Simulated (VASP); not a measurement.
# PbSe (Fm-3m) in VASP: a series of runs

PbSe is run at these levels: PBE; tasks: single point.

Everything below comes from runs of VASP 6.6.1. Logs are shortened: lines on timing, memory, paths and dates and some standing lists are left out, and cuts for length are marked.

### 1 The cell of the first run

The structure is cubic, space group Fm-3m (No. 225). The conventional cell has a = 6.218 Å, b = 6.218 Å, c = 6.218 Å, α = 90.00°, β = 90.00°, γ = 90.00°. Pb (site symmetry m-3m) has 6 Se at 3.11 Å within 4.1 Å. Se (site symmetry m-3m) has 6 Pb at 3.11 Å within 4.1 Å.

### 2 Single point, PBE

Contents of INCAR:

```
PREC = Accurate ; ENCUT = 500
EDIFF = 1E-6 ; ISMEAR = 0
SIGMA = 0.01 ; LREAL = False
LASPH = True ; NELM = 120
ALGO = Normal ; ISIF = 2
LWAVE = False ; LCHARG = False
GGA = PE ; NBANDS = 17
GGA_COMPAT = False
```

Contents of KPOINTS:

```
regular mesh
0
Gamma
  10 10 10
```

Contents of POSCAR:

```
PbSe
1.0
    0.0000000000      3.1088963744      3.1088963744
    3.1088963744      0.0000000000      3.1088963744
    3.1088963744      3.1088963744      0.0000000000
Pb Se
1 1
Direct
    0.0000000000      0.0000000000      0.0000000000
    0.5000000000      0.5000000000      0.5000000000
```

Potentials or basis: VASP PAW PBE potentials, release 64 (Pb_d, Se).

Started as:

```bash
$ cat potpaw_PBE.64/Pb_d/POTCAR potpaw_PBE.64/Se/POTCAR > POTCAR
$ mpirun -np 1 vasp_std > vasp.out
```

OUTCAR:

```text
PREC = Accurate
   ENCUT = 500
   EDIFF = 1E-6
   ISMEAR = 0
   LREAL = False
   LASPH = True
   NELM = 120
   ISIF = 2
   GGA = PE

 ion  position               nearest neighbor table
   1  0.000  0.000  0.000-   2 3.11   2 3.11   2 3.11   2 3.11   2 3.11   2 3.11
   2  0.500  0.500  0.500-   1 3.11   1 3.11   1 3.11   1 3.11   1 3.11   1 3.11

  LATTYP: Found a face centered cubic cell.
 ALAT       =     6.2177927488

  Lattice vectors:

 A1 = (   0.0000000000,   3.1088963744,   3.1088963744)
 A2 = (   3.1088963744,   0.0000000000,   3.1088963744)
 A3 = (   3.1088963744,   3.1088963744,   0.0000000000)

Analysis of symmetry for initial positions (statically):
=====================================================================
 Subroutine PRICEL returns:
 Original cell was already a primitive cell.

 Routine SETGRP: Setting up the symmetry group for a
 face centered cubic supercell.

 Subroutine GETGRP returns: Found 48 space group operations
 (whereof 48 operations were pure point group operations)
 out of a pool of 48 trial point group operations.

The static configuration has the point symmetry O_h .

Analysis of symmetry for dynamics (positions and initial velocities):
=====================================================================
 Subroutine PRICEL returns:
 Original cell was already a primitive cell.

 Routine SETGRP: Setting up the symmetry group for a
 face centered cubic supercell.

 Subroutine GETGRP returns: Found 48 space group operations
 (whereof 48 operations were pure point group operations)
 out of a pool of 48 trial point group operations.

The dynamic configuration has the point symmetry O_h .

 Subroutine INISYM returns: Found 48 space group operations
 (whereof 48 operations are pure point group operations),
 and found     1 'primitive' translations

----------------------------------------------------------------------------------------

                                     Primitive cell

  volume of cell :      60.0964

  direct lattice vectors                    reciprocal lattice vectors
     0.000000000  3.108896374  3.108896374    -0.160828776  0.160828776  0.160828776
     3.108896374  0.000000000  3.108896374     0.160828776 -0.160828776  0.160828776
     3.108896374  3.108896374  0.000000000     0.160828776  0.160828776 -0.160828776

  length of vectors
     4.396643417  4.396643417  4.396643417     0.278563612  0.278563612  0.278563612

  position of ions in fractional coordinates (direct lattice)
     0.000000000  0.000000000  0.000000000
     0.500000000  0.500000000  0.500000000

  ion indices of the primitive-cell ions
   primitive index   ion index
                 1           1
                 2           2

----------------------------------------------------------------------------------------

 KPOINTS: regular mesh

Automatic generation of k-mesh.
 Grid dimensions read from file:
 generate k-points for:   10   10   10

 Generating k-lattice:

  Cartesian coordinates                     Fractional coordinates (reciprocal lattice)
    -0.016082878  0.016082878  0.016082878     0.100000000  0.000000000  0.000000000
     0.016082878 -0.016082878  0.016082878     0.000000000  0.100000000  0.000000000
     0.016082878  0.016082878 -0.016082878     0.000000000  0.000000000  0.100000000

  Length of vectors
     0.027856361  0.027856361  0.027856361

  Shift w.r.t. Gamma in fractional coordinates (k-lattice)
     0.000000000  0.000000000  0.000000000

 Subroutine IBZKPT returns following result:
 ===========================================

 Found     47 irreducible k-points:

 Following reciprocal coordinates:
            Coordinates               Weight
  0.000000  0.000000  0.000000      1.000000
  0.100000  0.000000  0.000000      8.000000
  0.200000  0.000000  0.000000      8.000000
  0.300000  0.000000  0.000000      8.000000
  0.400000  0.000000  0.000000      8.000000
  0.500000  0.000000  0.000000      4.000000
[... 16 lines left out ...]
  0.300000  0.300000  0.000000      6.000000
  0.400000  0.300000  0.000000     24.000000
 [... further k-points ...]
   k-points           NKPTS =     47   k-points in BZ     NKDIM =     47   number of bands    NBANDS=     17
   number of dos      NEDOS =    301   number of ions     NIONS =      2
   total plane-waves  NPLWV =  32768
   dimension x,y,z NGX =    32 NGY =   32 NGZ =   32
   dimension x,y,z NGXF=    64 NGYF=   64 NGZF=   64
   ions per type =               1   1
   NGX,Y,Z   is equivalent  to a cutoff of  12.10, 12.10, 12.10 a.u.
   NGXF,Y,Z  is equivalent  to a cutoff of  24.20, 24.20, 24.20 a.u.
 SYSTEM =  unknown system
   PREC   = accura    normal or accurate (medium, high low for compatibility)
   ISTART =      0    job   : 0-new  1-cont  2-samecut
   ICHARG =      2    charge: 1-file 2-atom 10-const
   ISPIN  =      1    spin polarized calculation?
   LNONCOLLINEAR =      F non collinear calculations
   LSORBIT =      F    spin-orbit coupling
   LASPH  =      T    aspherical Exc in radial PAW
   ENCUT  =  500.0 eV  36.75 Ry    6.06 a.u.   8.02  8.02  8.02*2*pi/ulx,y,z
   NELM   =    120;   NELMIN=  2; NELMDL= -5     # of ELM steps
   EDIFF  = 0.1E-05   stopping-criterion for ELM
   LREAL  =      F    real-space projection
   EDIFFG = 0.1E-04   stopping-criterion for IOM
   NSW    =      0    number of steps for IOM
   IBRION =     -1    ionic relax: 0-MD 1-quasi-New 2-CG
   NFREE  =      0    steps in history (QN), initial steepest desc. (CG)
   ISIF   =      2    stress and relaxation
   ISYM   =      2    0-nonsym 1-usesym 2-fastsym
   POTIM  = 0.5000    time-step for ionic-motion
   TEBEG  =    0.0;   TEEND  =   0.0 temperature during run
   PSTRESS=    0.0 pullay stress
   NELECT =      20.0000    total number of electrons
   NUPDOWN=      -1.0000    fix difference up-down
   EMIN   =  10.00;   EMAX   =-10.00  energy-range for DOS
   EFERMI =   0.00;   METHOD = LEGACY
   ISMEAR =     0;   SIGMA  =   0.01  broadening in eV -4-tet -1-fermi 0-gaus
   EFERMI_NEDOS =   21; number of points for ismear=-14 and -15
   IALGO  =     38    algorithm
   IMIX   =      4    mixing-type and parameters
     AMIX     =   0.40;   BMIX     =  1.00
     AMIX_MAG =   1.60;   BMIX_MAG =  1.00
  volume/ion in A,a.u.               =      30.05       202.78
  Fermi-wavevector in a.u.,A,eV,Ry     =   1.134493  2.143881 17.511718  1.287075
  Thomas-Fermi vector in A             =   2.271197
   LORBIT       =      0    0 simple, 1 ext, 2 COOP (PROOUT), +10 PAW based schemes
   GGA     = PE    functional components
   LHFCALC =     F    Hartree Fock is set to
   AEXX    =    0.0000 exact exchange contribution
   IVDW    =     0    specifies the selected vdW correction
   LEPSILON=     F    determine dielectric tensor
   LRPA    =     F    only Hartree local field effects (RPA)
 non-spin polarized calculation
 Gauss-broadening in eV      SIGMA  =   0.01
  energy-cutoff  :      500.00
  volume of cell :       60.10
 maximum number of plane-waves:      1542
   NGX = 17   NGY = 17   NGZ = 17

 number of electron      19.9999995 magnetization

 Free energy of the ion-electron system (eV)
  ---------------------------------------------------
  ext. energy  EPLUGINS =         0.00000000
  ---------------------------------------------------
  free energy    TOTEN  =        -8.19818599 eV

  energy without entropy =       -8.19818599  energy(sigma->0) =       -8.19818599

 E-fermi :   4.5316     XC(G=0):  -9.3151

 val. band max:        4.4675878327   @ k =   0.5000   0.0000   0.0000
 cond. band min:       4.9053157052   @ k =   0.5000   0.0000   0.0000
 fundamental gap:      0.4377278725
 Fermi energy:         4.5316435241

 k-point     1 :       0.0000    0.0000    0.0000
  band No.  band energies     occupation
      1     -12.2662      2.00000
      2     -12.2662      2.00000
      3     -12.2662      2.00000
      4     -12.2600      2.00000
      5     -12.2600      2.00000
      6      -8.7061      2.00000
[... 9 lines left out ...]
     16      11.1172      0.00000
     17      12.6184      0.00000

 k-point     2 :       0.1000    0.0000    0.0000
  band No.  band energies     occupation
      1     -12.2658      2.00000
      2     -12.2651      2.00000
      3     -12.2651      2.00000
      4     -12.2604      2.00000
      5     -12.2604      2.00000
      6      -8.6362      2.00000
[... 9 lines left out ...]
     16      11.3328      0.00000
     17      13.3423      0.00000

 k-point     3 :       0.2000    0.0000    0.0000
  band No.  band energies     occupation
      1     -12.2683      2.00000
      2     -12.2683      2.00000
      3     -12.2649      2.00000
      4     -12.2553      2.00000
      5     -12.2553      2.00000
      6      -8.4378      2.00000
[... 9 lines left out ...]
     16      11.8917      0.00000
     17      14.7384      0.00000

 k-point     4 :       0.3000    0.0000    0.0000
  band No.  band energies     occupation
      1     -12.2740      2.00000
      2     -12.2740      2.00000
      3     -12.2640      2.00000
      4     -12.2471      2.00000
      5     -12.2471      2.00000
      6      -8.1525      2.00000
[... 9 lines left out ...]
     16      12.7444      0.00000
     17      16.0185      0.00000
[... 343 lines left out ...]
      1     -12.2783      2.00000
      2     -12.2718      2.00000
      3     -12.2618      2.00000
      4     -12.2527      2.00000
      5     -12.2460      2.00000
      6      -8.0524      2.00000
[... 9 lines left out ...]
     16      13.9394      0.00000
     17      14.6107      0.00000

 k-point    23 :       0.3000    0.3000    0.0000
  band No.  band energies     occupation
      1     -12.3136      2.00000
      2     -12.2758      2.00000
      3     -12.2497      2.00000
      4     -12.2425      2.00000
      5     -12.2425      2.00000
      6      -7.9569      2.00000
[... 9 lines left out ...]
     16      14.4911      0.00000
     17      14.9838      0.00000

 k-point    24 :       0.4000    0.3000    0.0000
  band No.  band energies     occupation
      1     -12.3267      2.00000
      2     -12.2757      2.00000
      3     -12.2511      2.00000
      4     -12.2385      2.00000
      5     -12.2362      2.00000
      6      -7.7415      2.00000
[... 9 lines left out ...]
     16      15.1657      0.00000
     17      15.8805      0.00000

 [... further k-points ...]

------------------------ aborting loop because EDIFF is reached ----------------------------------------

  FORCE on cell =-STRESS in cart. coord.  units (eV):
  Direction    XX          YY          ZZ          XY          YZ          ZX
  --------------------------------------------------------------------------------------
  -------------------------------------------------------------------------------------
  Total       -0.0058893     -0.0058893     -0.0058893     -0.0000000     -0.0000000      0.0000000
  in kB       -0.1570088     -0.1570088     -0.1570088     -0.0000000     -0.0000000      0.0000000
  external PRESSURE =      -0.1570088 kB  Pullay stress =       0.0000000 kB

 VOLUME and BASIS-vectors are now :
 -----------------------------------------------------------------------------
  energy-cutoff  :      500.00
  volume of cell :       60.10
      direct lattice vectors                 reciprocal lattice vectors
     0.000000000  3.108896374  3.108896374    -0.160828776  0.160828776  0.160828776
     3.108896374  0.000000000  3.108896374     0.160828776 -0.160828776  0.160828776
     3.108896374  3.108896374  0.000000000     0.160828776  0.160828776 -0.160828776

 POSITION                                       TOTAL-FORCE (eV/Angst)
 -----------------------------------------------------------------------------------
      0.00000      0.00000      0.00000        -0.000000      0.000000      0.000000
      3.10890      3.10890      3.10890         0.000000     -0.000000     -0.000000
 -----------------------------------------------------------------------------------
    total drift:                                0.000000     -0.000000     -0.000000

  FREE ENERGIE OF THE ION-ELECTRON SYSTEM (eV)
  ---------------------------------------------------
  free  energy   TOTEN  =        -8.1981859860 eV

  energy  without entropy=       -8.1981859860  energy(sigma->0) =       -8.19818599
```

Run time: 67 s. Hardware: 1 thread of Intel Xeon (Emerald Rapids), shared host; peak memory 0.2 GiB.

Results:

- Free energy: -8.1982 eV
- Pressure: 0.0 GPa
- Band gap on the k mesh: 0.44 eV

Caveat: spin-orbit coupling is left out, which moves the levels of the heavy elements.

### 3 Single point, PBE

Contents of INCAR:

```
PREC     = Accurate       # precision mode
ENCUT    = 500            # plane-wave cutoff, eV
EDIFF    = 1E-6           # SCF threshold, eV
ISMEAR   = 0              # smearing method
SIGMA    = 0.02           # smearing width, eV
LREAL    = False          # projectors in reciprocal space
LASPH    = True           # aspherical terms in the spheres
NELM     = 120            # most SCF steps
ALGO     = Normal         # electronic algorithm
ISIF     = 2              # what is computed and relaxed
LWAVE    = False          # write WAVECAR
LCHARG   = False          # write CHGCAR
GGA      = PE             # functional
NBANDS   = 17             # bands
GGA_COMPAT= False
```

KPOINTS is that of step 2.

POSCAR is that of step 2.

Potentials or basis: VASP PAW PBE potentials, release 64 (Pb_d, Se).

Started as:

```bash
$ cat potpaw_PBE.64/Pb_d/POTCAR potpaw_PBE.64/Se/POTCAR > POTCAR
$ mpirun -np 1 vasp_std > vasp.out
```

OUTCAR:

```text
PREC = Accurate
   ENCUT = 500
   EDIFF = 1E-6
   ISMEAR = 0
   LREAL = False
   LASPH = True
   NELM = 120
   ISIF = 2
   GGA = PE

 ion  position               nearest neighbor table
   1  0.000  0.000  0.000-   2 3.11   2 3.11   2 3.11   2 3.11   2 3.11   2 3.11
   2  0.500  0.500  0.500-   1 3.11   1 3.11   1 3.11   1 3.11   1 3.11   1 3.11

  LATTYP: Found a face centered cubic cell.
 ALAT       =     6.2177927488

  Lattice vectors:

 A1 = (   0.0000000000,   3.1088963744,   3.1088963744)
 A2 = (   3.1088963744,   0.0000000000,   3.1088963744)
 A3 = (   3.1088963744,   3.1088963744,   0.0000000000)

Analysis of symmetry for initial positions (statically):
=====================================================================
 Subroutine PRICEL returns:
 Original cell was already a primitive cell.

 Routine SETGRP: Setting up the symmetry group for a
 face centered cubic supercell.

 Subroutine GETGRP returns: Found 48 space group operations
 (whereof 48 operations were pure point group operations)
 out of a pool of 48 trial point group operations.

The static configuration has the point symmetry O_h .

Analysis of symmetry for dynamics (positions and initial velocities):
=====================================================================
 Subroutine PRICEL returns:
 Original cell was already a primitive cell.

 Routine SETGRP: Setting up the symmetry group for a
 face centered cubic supercell.

 Subroutine GETGRP returns: Found 48 space group operations
 (whereof 48 operations were pure point group operations)
 out of a pool of 48 trial point group operations.

The dynamic configuration has the point symmetry O_h .

 Subroutine INISYM returns: Found 48 space group operations
 (whereof 48 operations are pure point group operations),
 and found     1 'primitive' translations

----------------------------------------------------------------------------------------

                                     Primitive cell
[... 109 lines left out ...]
   IMIX   =      4    mixing-type and parameters
     AMIX     =   0.40;   BMIX     =  1.00
     AMIX_MAG =   1.60;   BMIX_MAG =  1.00
  volume/ion in A,a.u.               =      30.05       202.78
  Fermi-wavevector in a.u.,A,eV,Ry     =   1.134493  2.143881 17.511718  1.287075
  Thomas-Fermi vector in A             =   2.271197
   LORBIT       =      0    0 simple, 1 ext, 2 COOP (PROOUT), +10 PAW based schemes
   GGA     = PE    functional components
   LHFCALC =     F    Hartree Fock is set to
   AEXX    =    0.0000 exact exchange contribution
   IVDW    =     0    specifies the selected vdW correction
   LEPSILON=     F    determine dielectric tensor
   LRPA    =     F    only Hartree local field effects (RPA)
 non-spin polarized calculation
 Gauss-broadening in eV      SIGMA  =   0.02
  energy-cutoff  :      500.00
  volume of cell :       60.10
 maximum number of plane-waves:      1542
   NGX = 17   NGY = 17   NGZ = 17

 number of electron      19.9999995 magnetization

 Free energy of the ion-electron system (eV)
  ---------------------------------------------------
  ext. energy  EPLUGINS =         0.00000000
  ---------------------------------------------------
  free energy    TOTEN  =        -8.19818599 eV

  energy without entropy =       -8.19818599  energy(sigma->0) =       -8.19818599

 E-fermi :   4.6380     XC(G=0):  -9.3151

 val. band max:        4.4675878326   @ k =   0.5000   0.0000   0.0000
 cond. band min:       4.9053157052   @ k =   0.5000   0.0000   0.0000
 fundamental gap:      0.4377278726
 Fermi energy:         4.6379522704

 k-point     1 :       0.0000    0.0000    0.0000
  band No.  band energies     occupation
      1     -12.2662      2.00000
      2     -12.2662      2.00000
      3     -12.2662      2.00000
      4     -12.2600      2.00000
      5     -12.2600      2.00000
      6      -8.7061      2.00000
[... 457 lines left out ...]
      4     -12.2385      2.00000
      5     -12.2362      2.00000
      6      -7.7415      2.00000
[... 9 lines left out ...]
     16      15.1657      0.00000
     17      15.8805      0.00000

 [... further k-points ...]

------------------------ aborting loop because EDIFF is reached ----------------------------------------

  FORCE on cell =-STRESS in cart. coord.  units (eV):
  Direction    XX          YY          ZZ          XY          YZ          ZX
  --------------------------------------------------------------------------------------
  -------------------------------------------------------------------------------------
  Total       -0.0058893     -0.0058893     -0.0058893     -0.0000000      0.0000000      0.0000000
  in kB       -0.1570088     -0.1570088     -0.1570088     -0.0000000      0.0000000      0.0000000
  external PRESSURE =      -0.1570088 kB  Pullay stress =       0.0000000 kB

 VOLUME and BASIS-vectors are now :
 -----------------------------------------------------------------------------
  energy-cutoff  :      500.00
  volume of cell :       60.10
      direct lattice vectors                 reciprocal lattice vectors
     0.000000000  3.108896374  3.108896374    -0.160828776  0.160828776  0.160828776
     3.108896374  0.000000000  3.108896374     0.160828776 -0.160828776  0.160828776
     3.108896374  3.108896374  0.000000000     0.160828776  0.160828776 -0.160828776

 POSITION                                       TOTAL-FORCE (eV/Angst)
 -----------------------------------------------------------------------------------
      0.00000      0.00000      0.00000         0.000000     -0.000000      0.000000
      3.10890      3.10890      3.10890        -0.000000      0.000000     -0.000000
 -----------------------------------------------------------------------------------
    total drift:                                0.000000     -0.000000     -0.000000

  FREE ENERGIE OF THE ION-ELECTRON SYSTEM (eV)
  ---------------------------------------------------
  free  energy   TOTEN  =        -8.1981859860 eV

  energy  without entropy=       -8.1981859860  energy(sigma->0) =       -8.19818599
```

It took 35 s on 1 thread of Intel Xeon 8481C, shared host; peak memory 0.2 GiB.

What came out:

| Item | Value |
| --- | --- |
| Free energy | -8.1982 eV |
| Pressure | 0.0 GPa |
| Band gap on the k mesh | 0.44 eV |

Caveat: spin-orbit coupling is left out, which moves the levels of the heavy elements. A k mesh can miss the band edges.
